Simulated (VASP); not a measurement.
# SiC (Cmc2_1) in VASP: electric field gradients with PBEsol

Aim: the electric field gradients of SiC with PBEsol.

Everything below comes from runs of VASP 6.6.1. Logs are shortened: lines on timing, memory, paths and dates and some standing lists are left out, and cuts for length are marked.

## Step 1: The cell of the first run

The typed cell holds 12 atoms: a = 3.080 Å, b = 3.080 Å, c = 15.122 Å, α = 90.00°, β = 90.00°, γ = 120.04°.

## Step 2: Electric field gradients, PBEsol

INCAR reads:

```
ALGO = Normal
EDIFF = 1E-8
ENCUT = 520
GGA = PS
ISIF = 2
ISMEAR = -1
LASPH = T
LCHARG = F
LEFG = T
LREAL = F
LWAVE = F
NBANDS = 36
NELM = 60
PREC = Accurate
SIGMA = 0.02
```

KPOINTS reads:

```
k-points
0
Gamma
  16 16 3
```

POSCAR reads:

```
SiC
1.0
    1.5389000000     -2.6675000000      0.0000000000
    1.5389000000      2.6675000000      0.0000000000
    0.0000000000      0.0000000000     15.1219000000
Si C
6 6
Direct
    0.1666621203      0.8333378797      0.8577216708
    0.8333378797      0.1666621203      0.3577216708
    0.5001149745      0.4998850255      0.5245068537
    0.4998850255      0.5001149745      0.0245068537
    0.8334421551      0.1665578449      0.6912250794
    0.1665578449      0.8334421551      0.1912250794
    0.5001801525      0.4998198475      0.6498133106
    0.4998198475      0.5001801525      0.1498133106
    0.1666200557      0.8333799443      0.9826819003
    0.8333799443      0.1666200557      0.4826819003
    0.8333970490      0.1666029510      0.8161911851
    0.1666029510      0.8333970490      0.3161911851
```

Potentials or basis: VASP PAW PBE potentials, release 64 (Si, C).

On the command line:

```sh
cat potpaw_PBE.64/Si/POTCAR potpaw_PBE.64/C/POTCAR > POTCAR
mpirun -np 1 vasp_std > vasp.out
```

OUTCAR:

```text
EDIFF = 1E-8
   ENCUT = 520
   GGA = PS
   ISIF = 2
   ISMEAR = -1
   LASPH = T
   LREAL = F
   NELM = 60
   PREC = Accurate

 ion  position               nearest neighbor table
   1  0.167  0.833  0.858-  11 1.89  11 1.89  11 1.89   9 1.89   5 3.08   5 3.08   5 3.08   4 3.09
                             4 3.09   4 3.09
   2  0.833  0.167  0.358-  12 1.89  12 1.89  12 1.89  10 1.89   6 3.08   6 3.08   6 3.08   3 3.09
                             3 3.09   3 3.09
   3  0.500  0.500  0.525-  10 1.89  10 1.89  10 1.89   7 1.89   5 3.08   5 3.08   5 3.09   2 3.09
                             2 3.09   2 3.09
   4  0.500  0.500  0.025-   9 1.89   9 1.89   9 1.89   8 1.89   6 3.08   6 3.08   6 3.09   1 3.09
                             1 3.09   1 3.09
   5  0.833  0.167  0.691-   7 1.88   7 1.88   7 1.89  11 1.89   1 3.08   1 3.08   1 3.08   3 3.08
                             3 3.08   3 3.09
   6  0.167  0.833  0.191-   8 1.88   8 1.88   8 1.89  12 1.89   2 3.08   2 3.08   2 3.08   4 3.08
                             4 3.08   4 3.09
   7  0.500  0.500  0.650-   5 1.88   5 1.88   5 1.89   3 1.89
   8  0.500  0.500  0.150-   6 1.88   6 1.88   6 1.89   4 1.89
   9  0.167  0.833  0.983-   4 1.89   4 1.89   4 1.89   1 1.89
  10  0.833  0.167  0.483-   3 1.89   3 1.89   3 1.89   2 1.89
  11  0.833  0.167  0.816-   1 1.89   1 1.89   1 1.89   5 1.89
  12  0.167  0.833  0.316-   2 1.89   2 1.89   2 1.89   6 1.89

  LATTYP: Found a base centered orthorhombic cell.
 ALAT       =     3.0778000000
 B/A-ratio  =     1.7333809864
 C/A-ratio  =     4.9132172331

  Lattice vectors:

 A1 = (   1.5389000000,  -2.6675000000,   0.0000000000)
 A2 = (   1.5389000000,   2.6675000000,   0.0000000000)
 A3 = (   0.0000000000,   0.0000000000,  15.1219000000)

Analysis of symmetry for initial positions (statically):
=====================================================================
 Subroutine PRICEL returns:
 Original cell was already a primitive cell.

 Routine SETGRP: Setting up the symmetry group for a
 base centered orthorhombic supercell.

 Subroutine GETGRP returns: Found  4 space group operations
 (whereof  2 operations were pure point group operations)
 out of a pool of  8 trial point group operations.

The static configuration has the point symmetry C_1h.
 The point group associated with its full space group is C_2v.

Analysis of symmetry for dynamics (positions and initial velocities):
=====================================================================
 Subroutine PRICEL returns:
 Original cell was already a primitive cell.

 Routine SETGRP: Setting up the symmetry group for a
 base centered orthorhombic supercell.

 Subroutine GETGRP returns: Found  4 space group operations
 (whereof  2 operations were pure point group operations)
 out of a pool of  8 trial point group operations.

The dynamic configuration has the point symmetry C_1h.
 The point group associated with its full space group is C_2v.

 Subroutine INISYM returns: Found  4 space group operations
 (whereof  2 operations are pure point group operations),
 and found     1 'primitive' translations

----------------------------------------------------------------------------------------

                                     Primitive cell

  volume of cell :     124.1513

  direct lattice vectors                    reciprocal lattice vectors
     1.538900000 -2.667500000  0.000000000     0.324907401 -0.187441425  0.000000000
     1.538900000  2.667500000  0.000000000     0.324907401  0.187441425  0.000000000
     0.000000000  0.000000000 15.121900000     0.000000000  0.000000000  0.066129256

  length of vectors
     3.079572935  3.079572935 15.121900000     0.375098796  0.375098796  0.066129256

  position of ions in fractional coordinates (direct lattice)
     0.166662120  0.833337880  0.857721671
     0.833337880  0.166662120  0.357721671
     0.500114975  0.499885025  0.524506854
     0.499885025  0.500114975  0.024506854
     0.833442155  0.166557845  0.691225079
     0.166557845  0.833442155  0.191225079
     0.500180153  0.499819847  0.649813311
     0.499819847  0.500180153  0.149813311
     0.166620056  0.833379944  0.982681900
     0.833379944  0.166620056  0.482681900
     0.833397049  0.166602951  0.816191185
     0.166602951  0.833397049  0.316191185

  ion indices of the primitive-cell ions
   primitive index   ion index
                 1           1
                 2           2
                 3           3
                 4           4
                 5           5
                 6           6
                 7           7
                 8           8
                 9           9
                10          10
                11          11
                12          12

----------------------------------------------------------------------------------------

[... 65 lines left out ...]
   LSORBIT =      F    spin-orbit coupling
   LASPH  =      T    aspherical Exc in radial PAW
   ENCUT  =  520.0 eV  38.22 Ry    6.18 a.u.   5.73  5.73 28.12*2*pi/ulx,y,z
   NELM   =     60;   NELMIN=  2; NELMDL= -5     # of ELM steps
   EDIFF  = 0.1E-07   stopping-criterion for ELM
   LREAL  =      F    real-space projection
   EDIFFG = 0.1E-06   stopping-criterion for IOM
   NSW    =      0    number of steps for IOM
   IBRION =     -1    ionic relax: 0-MD 1-quasi-New 2-CG
   NFREE  =      0    steps in history (QN), initial steepest desc. (CG)
   ISIF   =      2    stress and relaxation
   ISYM   =      2    0-nonsym 1-usesym 2-fastsym
   POTIM  = 0.5000    time-step for ionic-motion
   TEBEG  =    0.0;   TEEND  =   0.0 temperature during run
   PSTRESS=    0.0 pullay stress
   NELECT =      48.0000    total number of electrons
   NUPDOWN=      -1.0000    fix difference up-down
   EMIN   =  10.00;   EMAX   =-10.00  energy-range for DOS
   EFERMI =   0.00;   METHOD = LEGACY
   ISMEAR =    -1;   SIGMA  =   0.02  broadening in eV -4-tet -1-fermi 0-gaus
   EFERMI_NEDOS =   21; number of points for ismear=-14 and -15
   IALGO  =     38    algorithm
   IMIX   =      4    mixing-type and parameters
     AMIX     =   0.40;   BMIX     =  1.00
     AMIX_MAG =   1.60;   BMIX_MAG =  1.00
  volume/ion in A,a.u.               =      10.35        69.82
  Fermi-wavevector in a.u.,A,eV,Ry     =   1.192628  2.253739 19.352390  1.422361
  Thomas-Fermi vector in A             =   2.328661
   LORBIT       =      0    0 simple, 1 ext, 2 COOP (PROOUT), +10 PAW based schemes
   GGA     = PS    functional components
   LHFCALC =     F    Hartree Fock is set to
   AEXX    =    0.0000 exact exchange contribution
   IVDW    =     0    specifies the selected vdW correction
   LEPSILON=     F    determine dielectric tensor
   LRPA    =     F    only Hartree local field effects (RPA)
 non-spin polarized calculation
  energy-cutoff  :      520.00
  volume of cell :      124.15
 maximum number of plane-waves:      3362
   NGX = 11   NGY = 11   NGZ = 57

 number of electron      48.0000000 magnetization

 Free energy of the ion-electron system (eV)
  ---------------------------------------------------
  ext. energy  EPLUGINS =         0.00000000
  ---------------------------------------------------
  free energy    TOTEN  =       -95.50522734 eV

  energy without entropy =      -95.50522734  energy(sigma->0) =      -95.50522734

 E-fermi :   8.5395     XC(G=0): -11.5032

 val. band max:        8.1081745103   @ k =   0.0000   0.0000   0.0000
 cond. band min:      10.0110514855   @ k =   0.5000   0.0000   0.0000
 fundamental gap:      1.9028769752
 Fermi energy:         8.5395274691

 k-point     1 :       0.0000    0.0000    0.0000
  band No.  band energies     occupation
      1      -7.3749      2.00000
      2      -6.8515      2.00000
      3      -6.8165      2.00000
      4      -5.3140      2.00000
      5      -5.2865      2.00000
      6      -3.7776      2.00000
[... 925 lines left out ...]
     35      15.3276      0.00000
     36      15.4730      0.00000

 [... further k-points ...]
[... 5 lines left out ...]
  --------------------------------------------------------------------------------------
  -------------------------------------------------------------------------------------
  Total        0.3249157      0.0967912     -0.1546268      0.0000000      0.0000000      0.0000000
  in kB        4.1930500      1.2490939     -1.9954652      0.0000000      0.0000000      0.0000000
  external PRESSURE =       1.1488929 kB  Pullay stress =       0.0000000 kB

 VOLUME and BASIS-vectors are now :
 -----------------------------------------------------------------------------
  energy-cutoff  :      520.00
  volume of cell :      124.15
      direct lattice vectors                 reciprocal lattice vectors
     1.538900000 -2.667500000  0.000000000     0.324907401 -0.187441425  0.000000000
     1.538900000  2.667500000  0.000000000     0.324907401  0.187441425  0.000000000
     0.000000000  0.000000000 15.121900000     0.000000000  0.000000000  0.066129256

 POSITION                                       TOTAL-FORCE (eV/Angst)
 -----------------------------------------------------------------------------------
      1.53890      1.77836     12.97038         0.000000      0.000102      0.001220
      1.53890     -1.77836      5.40943         0.000000     -0.000102      0.001220
      1.53890     -0.00061      7.93154         0.000000     -0.000301     -0.003020
      1.53890      0.00061      0.37059         0.000000      0.000301     -0.003020
      1.53890     -1.77891     10.45264         0.000000      0.000094      0.001794
      1.53890      1.77891      2.89169         0.000000     -0.000094      0.001794
      1.53890     -0.00096      9.82641         0.000000     -0.000132      0.002229
      1.53890      0.00096      2.26546         0.000000      0.000132      0.002229
      1.53890      1.77858     14.86002         0.000000     -0.000032     -0.000429
      1.53890     -1.77858      7.29907         0.000000      0.000032     -0.000429
      1.53890     -1.77867     12.34236         0.000000     -0.000139     -0.001795
      1.53890      1.77867      4.78141         0.000000      0.000139     -0.001795
 -----------------------------------------------------------------------------------
    total drift:                               -0.000000      0.000000      0.000036

  FREE ENERGIE OF THE ION-ELECTRON SYSTEM (eV)
  ---------------------------------------------------
  free  energy   TOTEN  =       -95.5052273364 eV

  energy  without entropy=      -95.5052273364  energy(sigma->0) =      -95.50522734

 Electric field gradients (V/A^2)
---------------------------------------------------------------------
 ion       V_xx      V_yy      V_zz      V_xy      V_xz      V_yz
---------------------------------------------------------------------
   1      -1.088    -1.043     2.131     0.000     0.000    -0.082
   2      -1.088    -1.043     2.131    -0.000    -0.000     0.082
   3       0.166     0.209    -0.375     0.000    -0.000     0.082
   4       0.166     0.209    -0.375     0.000     0.000    -0.082
   5      -1.287    -1.244     2.531    -0.000    -0.000    -0.079
   6      -1.287    -1.244     2.531     0.000    -0.000     0.079
   7      -1.196    -1.065     2.261    -0.000     0.000    -0.003
   8      -1.196    -1.065     2.261    -0.000     0.000     0.003
   9      -0.382    -0.254     0.636     0.000    -0.000    -0.006
  10      -0.382    -0.254     0.636    -0.000    -0.000     0.006
  11      -0.241    -0.114     0.354     0.000     0.000    -0.006
  12      -0.241    -0.114     0.354    -0.000    -0.000     0.006
---------------------------------------------------------------------

 Electric field gradients after diagonalization (V/A^2)
 (convention: |V_zz| > |V_xx| > |V_yy|)
----------------------------------------------------------------------
 ion       V_xx      V_yy      V_zz     asymmetry (V_yy - V_xx)/ V_zz
----------------------------------------------------------------------
   1      -1.088    -1.045     2.133       0.020
   2      -1.088    -1.045     2.133       0.020
   3       0.221     0.166    -0.386       0.142
   4       0.221     0.166    -0.386       0.142
   5      -1.287    -1.246     2.533       0.016
   6      -1.287    -1.246     2.533       0.016
   7      -1.196    -1.065     2.261       0.058
   8      -1.196    -1.065     2.261       0.058
   9      -0.382    -0.254     0.636       0.200
  10      -0.382    -0.254     0.636       0.200
  11      -0.241    -0.114     0.354       0.358
  12      -0.241    -0.114     0.354       0.358
----------------------------------------------------------------------

           NMR quadrupolar parameters

 Cq : quadrupolar parameter    Cq=e*Q*V_zz/h
 eta: asymmetry parameters     (V_yy - V_xx)/ V_zz
 Q  : nuclear electric quadrupole moment in mb (millibarn)
----------------------------------------------------------------------
 ion       Cq(MHz)       eta       Q (mb)
----------------------------------------------------------------------
   1       0.005       0.020       1.000
   2       0.005       0.020       1.000
   3      -0.001       0.142       1.000
   4      -0.001       0.142       1.000
   5       0.006       0.016       1.000
   6       0.006       0.016       1.000
   7       0.005       0.058       1.000
   8       0.005       0.058       1.000
   9       0.002       0.200       1.000
  10       0.002       0.200       1.000
  11       0.001       0.358       1.000
  12       0.001       0.358       1.000
----------------------------------------------------------------------
```

It took 8.5 min on 1 thread of Intel Xeon Platinum 8488C (Sapphire Rapids), shared host; peak memory 0.55 GiB.

Results:

```yaml
Free_energy: -95.5052 eV
Pressure: 0.1 GPa
Largest_force: 0.003 eV/Å
Band_gap_on_the_k_mesh: 1.90 eV (least direct gap 3.01 eV)
Largest_electric_field_gradient_by_atom: Si +2.1, -0.4, +2.5 (each value once); C +2.3, +0.6, +0.4 (each value once) V/Å²
```

Forces on the atoms (eV/Å):
```
Si   0.000  0.000  0.001
Si   0.000  0.000  0.001
Si   0.000  0.000 -0.003
Si   0.000  0.000 -0.003
Si   0.000  0.000  0.002
Si   0.000  0.000  0.002
C    0.000  0.000  0.002
C    0.000  0.000  0.002
C    0.000  0.000  0.000
C    0.000  0.000  0.000
C    0.000  0.000 -0.002
C    0.000  0.000 -0.002
```

Electric field gradients, principal values (V/Å²):
| atom | least | middle | greatest (by size) |
| --- | --- | --- | --- |
| 1 Si | -1.045 | -1.088 | 2.133 |
| 2 Si | -1.045 | -1.088 | 2.133 |
| 3 Si | 0.166 | 0.221 | -0.386 |
| 4 Si | 0.166 | 0.221 | -0.386 |
| 5 Si | -1.246 | -1.287 | 2.533 |
| 6 Si | -1.246 | -1.287 | 2.533 |
| 7 C | -1.065 | -1.196 | 2.261 |
| 8 C | -1.065 | -1.196 | 2.261 |
| 9 C | -0.254 | -0.382 | 0.636 |
| 10 C | -0.254 | -0.382 | 0.636 |
| 11 C | -0.114 | -0.241 | 0.354 |
| 12 C | -0.114 | -0.241 | 0.354 |

Caveat: without QUAD_EFG the Cq values of the log hold for a quadrupole moment of 1 mb, not for the nuclei; the PAW data sets were made with another functional, which shifts forces and pressure a little. A k mesh can miss the band edges.
